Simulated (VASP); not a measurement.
# HfCl4 in VASP: a series of runs

HfCl4 is run at these levels: revPBE+D3(BJ), RPBE; tasks: single point.

All numbers are computed with VASP 6.6.1; they aren't measurements. Logs are shortened: lines on timing, memory, paths and dates and some standing lists are left out, and cuts for length are marked.

### 1 The cell of the first run

The cell holds a molecule in a box, 5 atoms: a = 14.036 Å, b = 14.536 Å, c = 15.036 Å, α = 90.00°, β = 90.00°, γ = 90.00°.

### 2 Single point, revPBE+D3(BJ)

INCAR

```
SYSTEM = HfCl4
PREC = Accurate
ENCUT = 400
EDIFF = 1E-6
ISMEAR = 0
SIGMA = 0.005
LREAL = .False.
LASPH = .True.
NELM = 120
ALGO = Normal
ISIF = 2
LWAVE = .False.
LCHARG = .False.
GGA = RE
IVDW = 12
NBANDS = 27
GGA_COMPAT = .False.
NELMDL = -8
```

KPOINTS

```
Automatic mesh
0
Gamma
  1 1 1
  0 0 0
```

POSCAR

```
HfCl4
1.0
   14.0357389530      0.0000000000      0.0000000000
    0.0000000000     14.5357389530      0.0000000000
    0.0000000000      0.0000000000     15.0357389530
Hf Cl
1 4
Direct
    0.5026669900      0.5044433500      0.5007596100
    0.3623875300      0.4657529300      0.4294230300
    0.4780242700      0.5055111000      0.6527551700
    0.6188258700      0.3976542800      0.4659452800
    0.5511904800      0.6487536400      0.4547011200
```

Potentials or basis: VASP PAW PBE potentials, release 64 (Hf_pv, Cl).

The run is started by

```bash
$ cat potpaw_PBE.64/Hf_pv/POTCAR potpaw_PBE.64/Cl/POTCAR > POTCAR
$ mpirun -np 1 vasp_gam > vasp.out
```

OUTCAR:

```text
SYSTEM = HfCl4
   PREC = Accurate
   ENCUT = 400
   EDIFF = 1E-6
   ISMEAR = 0
   LREAL = .False.
   LASPH = .True.
   NELM = 120
   ISIF = 2
   GGA = RE
   IVDW = 12
   NELMDL = -8
 IVDW          = 12

 ion  position               nearest neighbor table
   1  0.503  0.504  0.501-   4 2.31   3 2.31   2 2.31   5 2.31
   2  0.362  0.466  0.429-   1 2.31
   3  0.478  0.506  0.653-   1 2.31
   4  0.619  0.398  0.466-   1 2.31
   5  0.551  0.649  0.455-   1 2.31

  LATTYP: Found a simple orthorhombic cell.
 ALAT       =    14.0357389530
 B/A-ratio  =     1.0356233471
 C/A-ratio  =     1.0712466941

  Lattice vectors:

 A1 = (  14.0357389530,   0.0000000000,   0.0000000000)
 A2 = (   0.0000000000,  14.5357389530,   0.0000000000)
 A3 = (   0.0000000000,   0.0000000000,  15.0357389530)

Analysis of symmetry for initial positions (statically):
=====================================================================
 Subroutine PRICEL returns:
 Original cell was already a primitive cell.

 Routine SETGRP: Setting up the symmetry group for a
 simple orthorhombic supercell.

 Subroutine GETGRP returns: Found  1 space group operations
 (whereof  1 operations were pure point group operations)
 out of a pool of  8 trial point group operations.

The static configuration has the point symmetry C_1 .

Analysis of symmetry for dynamics (positions and initial velocities):
=====================================================================
 Subroutine PRICEL returns:
 Original cell was already a primitive cell.

 Routine SETGRP: Setting up the symmetry group for a
 simple orthorhombic supercell.

 Subroutine GETGRP returns: Found  1 space group operations
 (whereof  1 operations were pure point group operations)
 out of a pool of  8 trial point group operations.

The dynamic configuration has the point symmetry C_1 .

 Subroutine INISYM returns: Found  1 space group operations
 (whereof  1 operations are pure point group operations),
 and found     1 'primitive' translations

----------------------------------------------------------------------------------------

                                     Primitive cell

  volume of cell :    3067.5890

  direct lattice vectors                    reciprocal lattice vectors
    14.035738953  0.000000000  0.000000000     0.071246694  0.000000000  0.000000000
     0.000000000 14.535738953  0.000000000     0.000000000  0.068795952  0.000000000
     0.000000000  0.000000000 15.035738953     0.000000000  0.000000000  0.066508204

  length of vectors
    14.035738953 14.535738953 15.035738953     0.071246694  0.068795952  0.066508204

  position of ions in fractional coordinates (direct lattice)
     0.502666990  0.504443350  0.500759610
     0.362387530  0.465752930  0.429423030
     0.478024270  0.505511100  0.652755170
     0.618825870  0.397654280  0.465945280
     0.551190480  0.648753640  0.454701120

  ion indices of the primitive-cell ions
   primitive index   ion index
                 1           1
                 2           2
                 3           3
                 4           4
                 5           5

----------------------------------------------------------------------------------------

 KPOINTS: Automatic mesh

Automatic generation of k-mesh.
 Grid dimensions read from file:
 generate k-points for:    1    1    1

 Generating k-lattice:

  Cartesian coordinates                     Fractional coordinates (reciprocal lattice)
     0.071246694  0.000000000  0.000000000     1.000000000  0.000000000  0.000000000
     0.000000000  0.068795952  0.000000000     0.000000000  1.000000000  0.000000000
     0.000000000  0.000000000  0.066508204     0.000000000  0.000000000  1.000000000

  Length of vectors
     0.071246694  0.068795952  0.066508204

  Shift w.r.t. Gamma in fractional coordinates (k-lattice)
     0.000000000  0.000000000  0.000000000

 Subroutine IBZKPT returns following result:
 ===========================================

 Found      1 irreducible k-points:

 Following reciprocal coordinates:
            Coordinates               Weight
  0.000000  0.000000  0.000000      1.000000
   k-points           NKPTS =      1   k-points in BZ     NKDIM =      1   number of bands    NBANDS=     27
   number of dos      NEDOS =    301   number of ions     NIONS =      5
   total plane-waves  NPLWV = 903168
   dimension x,y,z NGX =    96 NGY =   96 NGZ =   98
   dimension x,y,z NGXF=   192 NGYF=  192 NGZF=  196
   ions per type =               1   4
   NGX,Y,Z   is equivalent  to a cutoff of  11.37, 10.98, 10.84 a.u.
   NGXF,Y,Z  is equivalent  to a cutoff of  22.74, 21.96, 21.67 a.u.
 SYSTEM =  HfCl4
   PREC   = accura    normal or accurate (medium, high low for compatibility)
   ISTART =      0    job   : 0-new  1-cont  2-samecut
   ICHARG =      2    charge: 1-file 2-atom 10-const
   ISPIN  =      1    spin polarized calculation?
   LNONCOLLINEAR =      F non collinear calculations
   LSORBIT =      F    spin-orbit coupling
   LASPH  =      T    aspherical Exc in radial PAW
   ENCUT  =  400.0 eV  29.40 Ry    5.42 a.u.  22.89 23.70 24.52*2*pi/ulx,y,z
   NELM   =    120;   NELMIN=  2; NELMDL= -8     # of ELM steps
   EDIFF  = 0.1E-05   stopping-criterion for ELM
   LREAL  =      F    real-space projection
   EDIFFG = 0.1E-04   stopping-criterion for IOM
   NSW    =      0    number of steps for IOM
   IBRION =     -1    ionic relax: 0-MD 1-quasi-New 2-CG
   NFREE  =      0    steps in history (QN), initial steepest desc. (CG)
   ISIF   =      2    stress and relaxation
   ISYM   =      2    0-nonsym 1-usesym 2-fastsym
   POTIM  = 0.5000    time-step for ionic-motion
   TEBEG  =    0.0;   TEEND  =   0.0 temperature during run
   PSTRESS=    0.0 pullay stress
   NELECT =      38.0000    total number of electrons
   NUPDOWN=      -1.0000    fix difference up-down
   EMIN   =  10.00;   EMAX   =-10.00  energy-range for DOS
   EFERMI =   0.00;   METHOD = LEGACY
   ISMEAR =     0;   SIGMA  =   0.01  broadening in eV -4-tet -1-fermi 0-gaus
   EFERMI_NEDOS =   21; number of points for ismear=-14 and -15
   IALGO  =     38    algorithm
   IMIX   =      4    mixing-type and parameters
     AMIX     =   0.40;   BMIX     =  1.00
     AMIX_MAG =   1.60;   BMIX_MAG =  1.00
  volume/ion in A,a.u.               =     613.52      4140.22
  Fermi-wavevector in a.u.,A,eV,Ry     =   0.378794  0.715818  1.952235  0.143485
  Thomas-Fermi vector in A             =   1.312368
   LORBIT       =      0    0 simple, 1 ext, 2 COOP (PROOUT), +10 PAW based schemes
   GGA     = RE    functional components
   LHFCALC =     F    Hartree Fock is set to
   AEXX    =    0.0000 exact exchange contribution
   IVDW    =    12    specifies the selected vdW correction
   LEPSILON=     F    determine dielectric tensor
   LRPA    =     F    only Hartree local field effects (RPA)
 non-spin polarized calculation
 Gauss-broadening in eV      SIGMA  =   0.01
  energy-cutoff  :      400.00
  volume of cell :     3067.59
 maximum number of plane-waves:     27838
 NGX is ok and might be reduce to    90

 number of electron      37.9999998 magnetization

 Free energy of the ion-electron system (eV)
  ---------------------------------------------------
  ext. energy  EPLUGINS =         0.00000000
  ---------------------------------------------------
  free energy    TOTEN  =       -25.52921839 eV

  energy without entropy =      -25.52921839  energy(sigma->0) =      -25.52921839

 E-fermi :  -7.8711     XC(G=0):  -0.7269

 val. band max:       -7.9424995565   @ k =   0.0000   0.0000   0.0000
 cond. band min:      -2.5757991887   @ k =   0.0000   0.0000   0.0000
 fundamental gap:      5.3667003678
 Fermi energy:        -7.8710907184

 k-point     1 :       0.0000    0.0000    0.0000
  band No.  band energies     occupation
      1     -36.9280      2.00000
      2     -36.9278      2.00000
      3     -36.9276      2.00000
      4     -20.5532      2.00000
      5     -20.2532      2.00000
      6     -20.2525      2.00000
[... 19 lines left out ...]
     26       0.3169      0.00000
     27       0.3443      0.00000

------------------------ aborting loop because EDIFF is reached ----------------------------------------

 Edisp (eV)   -0.40179

 E8    (eV) :    -0.2852

  FORCE on cell =-STRESS in cart. coord.  units (eV):
  Direction    XX          YY          ZZ          XY          YZ          ZX
  --------------------------------------------------------------------------------------
  -------------------------------------------------------------------------------------
  Total       0.06782     0.06698     0.06831    -0.00573     0.00222    -0.00211
  in kB       0.03542     0.03498     0.03568    -0.00299     0.00116    -0.00110
  external pressure =        0.04 kB  Pullay stress =        0.00 kB

 VOLUME and BASIS-vectors are now :
 -----------------------------------------------------------------------------
  energy-cutoff  :      400.00
  volume of cell :     3067.59
      direct lattice vectors                 reciprocal lattice vectors
    14.035738953  0.000000000  0.000000000     0.071246694  0.000000000  0.000000000
     0.000000000 14.535738953  0.000000000     0.000000000  0.068795952  0.000000000
     0.000000000  0.000000000 15.035738953     0.000000000  0.000000000  0.066508204

 POSITION                                       TOTAL-FORCE (eV/Angst)
 -----------------------------------------------------------------------------------
      7.05530      7.33246      7.52929        -0.007375      0.001534     -0.006353
      5.08638      6.77006      6.45669        -0.036164     -0.009709     -0.018641
      6.70942      7.34798      9.81466        -0.005219      0.000853      0.045792
      8.68568      5.78020      7.00583         0.035083     -0.031501     -0.009348
      7.73637      9.43011      6.83677         0.013676      0.038823     -0.011450
 -----------------------------------------------------------------------------------
    total drift:                                0.001369      0.000179      0.000420

  FREE ENERGIE OF THE ION-ELECTRON SYSTEM (eV)
  ---------------------------------------------------
  free  energy   TOTEN  =       -25.9310107633 eV

  energy  without entropy=      -25.9310107633  energy(sigma->0) =      -25.93101076
```

Wall time 3.9 min (1 thread of Intel Xeon (Emerald Rapids), shared host); peak memory 1.4 GiB.

Results:

```
Free energy                     : -25.9310 eV
Largest force                   : 0.048 eV/Å
Gap between the frontier levels : 5.37 eV
Dispersion energy per atom      : -0.080 eV
```

Forces on the atoms (eV/Å):
```
Hf  -0.007  0.002 -0.006
Cl  -0.036 -0.010 -0.019
Cl  -0.005  0.001  0.046
Cl   0.035 -0.032 -0.009
Cl   0.014  0.039 -0.011
```

Caveat: the PAW data sets were made with another functional, which shifts forces and pressure a little; spin-orbit coupling is left out, which moves the levels of the heavy elements.

### 3 Single point, RPBE

INCAR

```
PREC = Accurate ; ENCUT = 400
EDIFF = 1E-6 ; ISMEAR = 0
SIGMA = 0.005 ; LREAL = F
LASPH = T ; NELM = 120
ALGO = Normal ; ISIF = 2
LWAVE = F ; LCHARG = F
GGA = RP ; NBANDS = 27
GGA_COMPAT = F ; NELMDL = -8
```

KPOINTS

```
regular mesh
0
Gamma
  1 1 1
```

POSCAR is that of step 2.

Potentials or basis: VASP PAW PBE potentials, release 64 (Hf_pv, Cl).

The run is started by

```bash
$ cat potpaw_PBE.64/Hf_pv/POTCAR potpaw_PBE.64/Cl/POTCAR > POTCAR
$ mpirun -np 1 vasp_gam > vasp.out
```

Run time: 5.8 min. Hardware: 1 thread of Intel Xeon 8481C, shared host; peak memory 1.4 GiB.

The run converged. Its results:

| Quantity | Value |
| --- | --- |
| Free energy | -25.4698 eV |
| Largest force | 0.189 eV/Å |
| Gap between the frontier levels | 5.38 eV |

Forces on the atoms (eV/Å):
```
Hf  -0.007  0.002 -0.006
Cl  -0.156 -0.044 -0.084
Cl  -0.026  0.002  0.185
Cl   0.135 -0.126 -0.041
Cl   0.055  0.167 -0.054
```

Levels at points of the mesh, in eV from the valence-band top:
| k point | band 16 | band 17 | band 18 | band 19 | band 20 | band 21 | band 22 | band 23 |
| --- | --- | --- | --- | --- | --- | --- | --- | --- |
| (0.00, 0.00, 0.00) | -0.54 | 0.00 | 0.00 | 0.00 | 5.38 | 5.38 | 6.17 | 6.17 |

Caveat: the PAW data sets were made with another functional, which shifts forces and pressure a little; spin-orbit coupling is left out, which moves the levels of the heavy elements.
